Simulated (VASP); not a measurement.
# La2O3 in VASP: notebook, part 2 of 2

VASP 6.6.1.

## 4. Single point, PBEsol

This run uses another cell than the first one, of 21.48 Å³/atom.

Contents of INCAR:

```
SYSTEM = La2O3
ALGO = Normal ; EDIFF = 1E-6
ENCUT = 520 ; GGA = PS
ISIF = 2 ; ISMEAR = 0
LASPH = .True. ; LCHARG = .False.
LREAL = .False. ; LWAVE = .False.
NBANDS = 28 ; NELM = 100
PREC = Accurate ; SIGMA = 0.01
```

Contents of KPOINTS:

```
k-points
0
Gamma
  3 3 6
  0 0 0
```

Contents of POSCAR:

```
La2O3
1.0
    6.1914066564      0.0000000000      0.0000000000
   -3.0957033282      5.3619154496      0.0000000000
    0.0000000000      0.0000000000      3.2347416507
La O
2 3
Direct
    0.3333333333      0.6666666667      0.5000000000
    0.6666666667      0.3333333333      0.5000000000
    0.4999697807      0.4999697807      0.0000000000
    0.0000000000      0.5000302193      0.0000000000
    0.5000302193      0.0000000000      0.0000000000
```

Potentials or basis: VASP PAW PBE potentials, release 64 (La, O).

On the command line:

```console
$ cat potpaw_PBE.64/La/POTCAR potpaw_PBE.64/O/POTCAR > POTCAR
$ mpirun -np 1 vasp_std > vasp.out
```

OUTCAR:

```text
SYSTEM = La2O3
   EDIFF = 1E-6
   ENCUT = 520
   GGA = PS
   ISIF = 2
   ISMEAR = 0
   LASPH = .True.
   LREAL = .False.
   NELM = 100
   PREC = Accurate

 ion  position               nearest neighbor table
   1  0.333  0.667  0.500-   5 2.41   5 2.41   4 2.41   4 2.41   3 2.41   3 2.41   2 3.57   2 3.57
                             2 3.57
   2  0.667  0.333  0.500-   5 2.41   5 2.41   4 2.41   4 2.41   3 2.41   3 2.41   1 3.57   1 3.57
                             1 3.57
   3  0.500  0.500  0.000-   1 2.41   1 2.41   2 2.41   2 2.41
   4  0.000  0.500  0.000-   1 2.41   1 2.41   2 2.41   2 2.41
   5  0.500  0.000  0.000-   2 2.41   2 2.41   1 2.41   1 2.41

  LATTYP: Found a hexagonal cell.
 ALAT       =     6.1914066564
 C/A-ratio  =     0.5224566613

  Lattice vectors:

 A1 = (   6.1914066564,   0.0000000000,   0.0000000000)
 A2 = (  -3.0957033282,   5.3619154496,   0.0000000000)
 A3 = (   0.0000000000,   0.0000000000,   3.2347416507)

Analysis of symmetry for initial positions (statically):
=====================================================================
 Subroutine PRICEL returns:
 Original cell was already a primitive cell.

 Routine SETGRP: Setting up the symmetry group for a
 hexagonal supercell.

 Subroutine GETGRP returns: Found 12 space group operations
 (whereof 12 operations were pure point group operations)
 out of a pool of 24 trial point group operations.

The static configuration has the point symmetry D_3h.

Analysis of symmetry for dynamics (positions and initial velocities):
=====================================================================
 Subroutine PRICEL returns:
 Original cell was already a primitive cell.

 Routine SETGRP: Setting up the symmetry group for a
 hexagonal supercell.

[... 113 lines left out ...]
   EFERMI_NEDOS =   21; number of points for ismear=-14 and -15
   IALGO  =     38    algorithm
   IMIX   =      4    mixing-type and parameters
     AMIX     =   0.40;   BMIX     =  1.00
     AMIX_MAG =   1.60;   BMIX_MAG =  1.00
  volume/ion in A,a.u.               =      21.48       144.94
  Fermi-wavevector in a.u.,A,eV,Ry     =   1.177909  2.225926 18.877681  1.387470
  Thomas-Fermi vector in A             =   2.314248
   LORBIT       =      0    0 simple, 1 ext, 2 COOP (PROOUT), +10 PAW based schemes
   GGA     = PS    functional components
   LHFCALC =     F    Hartree Fock is set to
   AEXX    =    0.0000 exact exchange contribution
   IVDW    =     0    specifies the selected vdW correction
   LEPSILON=     F    determine dielectric tensor
   LRPA    =     F    only Hartree local field effects (RPA)
 non-spin polarized calculation
 Gauss-broadening in eV      SIGMA  =   0.01
  energy-cutoff  :      520.00
  volume of cell :      107.39
 maximum number of plane-waves:      2952
 NGX is ok and might be reduce to    48

 number of electron      39.9999978 magnetization

 Free energy of the ion-electron system (eV)
  ---------------------------------------------------
  ext. energy  EPLUGINS =         0.00000000
  ---------------------------------------------------
  free energy    TOTEN  =       -42.41211099 eV

  energy without entropy =      -42.41211099  energy(sigma->0) =      -42.41211099

 E-fermi :   3.8739     XC(G=0):  -8.6532

 val. band max:        3.8286153771   @ k =   0.0000   0.0000   0.5000
 cond. band min:       5.0186063489   @ k =   0.0000   0.0000   0.0000
 fundamental gap:      1.1899909718
 Fermi energy:         3.8738675003

 k-point     1 :       0.0000    0.0000    0.0000
  band No.  band energies     occupation
      1     -26.7545      2.00000
      2     -26.4784      2.00000
      3     -14.0673      2.00000
      4     -14.0673      2.00000
      5     -12.2200      2.00000
      6     -10.2864      2.00000
[... 361 lines left out ...]
     27       8.6721      0.00000
     28       8.6803      0.00000

------------------------ aborting loop because EDIFF is reached ----------------------------------------

  FORCE on cell =-STRESS in cart. coord.  units (eV):
  Direction    XX          YY          ZZ          XY          YZ          ZX
  --------------------------------------------------------------------------------------
  -------------------------------------------------------------------------------------
  Total        2.5726699      2.5726699      2.5506812      0.0000000     -0.0000000      0.0000000
  in kB       38.3836051     38.3836051     38.0555386      0.0000000     -0.0000000      0.0000000
  external PRESSURE =      38.2742496 kB  Pullay stress =       0.0000000 kB

 VOLUME and BASIS-vectors are now :
 -----------------------------------------------------------------------------
  energy-cutoff  :      520.00
  volume of cell :      107.39
      direct lattice vectors                 reciprocal lattice vectors
     6.191406656  0.000000000  0.000000000     0.161514185  0.093250258  0.000000000
    -3.095703328  5.361915450  0.000000000     0.000000000  0.186500516  0.000000000
     0.000000000  0.000000000  3.234741651     0.000000000  0.000000000  0.309143699

 POSITION                                       TOTAL-FORCE (eV/Angst)
 -----------------------------------------------------------------------------------
     -0.00000      3.57461      1.61737         0.000000      0.000000      0.000000
      3.09570      1.78731      1.61737         0.000000      0.000000      0.000000
      1.54776      2.68080      0.00000         0.000067      0.000116      0.000000
     -1.54795      2.68112      0.00000         0.000067     -0.000116      0.000000
      3.09589      0.00000      0.00000        -0.000134     -0.000000      0.000000
 -----------------------------------------------------------------------------------
    total drift:                                0.000000      0.000000     -0.000000

  FREE ENERGIE OF THE ION-ELECTRON SYSTEM (eV)
  ---------------------------------------------------
  free  energy   TOTEN  =       -42.4121109922 eV

  energy  without entropy=      -42.4121109922  energy(sigma->0) =      -42.41211099
```

OSZICAR:

```text
N       E                     dE             d eps       ncg     rms          rms(c)
DAV:   1     0.533578741828E+03    0.53358E+03   -0.16426E+04   688   0.211E+03
DAV:   2     0.996046918883E+02   -0.43397E+03   -0.41047E+03   944   0.350E+02
DAV:   3    -0.288859263250E+02   -0.12849E+03   -0.12484E+03  1060   0.223E+02
DAV:   4    -0.480423090092E+02   -0.19156E+02   -0.17933E+02  1184   0.780E+01
DAV:   5    -0.492154637599E+02   -0.11732E+01   -0.11721E+01  1152   0.217E+01    0.149E+01
DAV:   6    -0.430316569748E+02    0.61838E+01   -0.51654E+01  1056   0.384E+01    0.790E+00
DAV:   7    -0.426997680690E+02    0.33189E+00   -0.55487E+00  1304   0.218E+01    0.368E+00
DAV:   8    -0.424198190405E+02    0.27995E+00   -0.11684E+00  1224   0.898E+00    0.120E+00
DAV:   9    -0.423878330006E+02    0.31986E-01   -0.29298E-01  1216   0.383E+00    0.426E-01
DAV:  10    -0.424051372318E+02   -0.17304E-01   -0.25567E-02  1152   0.124E+00    0.153E-01
DAV:  11    -0.424104884475E+02   -0.53512E-02   -0.60567E-03   996   0.396E-01    0.132E-01
DAV:  12    -0.424119463881E+02   -0.14579E-02   -0.29280E-03  1000   0.439E-01    0.371E-02
DAV:  13    -0.424120793790E+02   -0.13299E-03   -0.94431E-04  1180   0.195E-01    0.321E-02
DAV:  14    -0.424121011809E+02   -0.21802E-04   -0.13591E-04  1168   0.812E-02    0.113E-02
DAV:  15    -0.424121114513E+02   -0.10270E-04   -0.23104E-05  1040   0.330E-02    0.101E-02
DAV:  16    -0.424121105331E+02    0.91818E-06   -0.26184E-05  1256   0.317E-02    0.312E-03
DAV:  17    -0.424121109922E+02   -0.45907E-06   -0.22887E-06   944   0.101E-02
   1 F= -.42412111E+02 E0= -.42412111E+02  d E =-.133581E-12
```

It took 22 s on 1 thread of Intel Xeon 6975P-C (Granite Rapids), shared host; peak memory 0.24 GiB.

Results:

| Item | Value |
| --- | --- |
| Free energy | -42.4121 eV |
| Pressure | 3.8 GPa |
| Band gap on the k mesh | 1.19 eV (least direct gap 1.86 eV) |

Caveat: the cell stands under pressure; the PAW data sets were made with another functional, which shifts forces and pressure a little; spin-orbit coupling is left out, which moves the levels of the heavy elements. A k mesh can miss the band edges.

## 5. The runs side by side

```tsv
cell	gap on the mesh (eV)	pressure (GPa)
a = 6.091, b = 6.091, c = 3.223 Å, angles 90.0, 90.0, 120.0°, 5 atoms, atomic positions A	0.99	7.8
a = 6.140, b = 6.140, c = 3.228 Å, angles 90.0, 90.0, 120.0°, 5 atoms, atomic positions B	1.09	5.8
a = 6.191, b = 6.191, c = 3.235 Å, angles 90.0, 90.0, 120.0°, 5 atoms, atomic positions B	1.19	3.8
```

Alike in all rows: task single point; level PBEsol; potentials or basis VASP PAW PBE potentials, release 64 (La, O); no spin polarisation; k mesh 3 × 3 × 6; cutoff (eV) 520; smearing gaussian 0.01 eV.

Caveats: the cell stands under pressure; the PAW data sets were made with another functional, which shifts forces and pressure a little; spin-orbit coupling is left out, which moves the levels of the heavy elements.

Absolute energies hang on the potentials; compare differences alone.
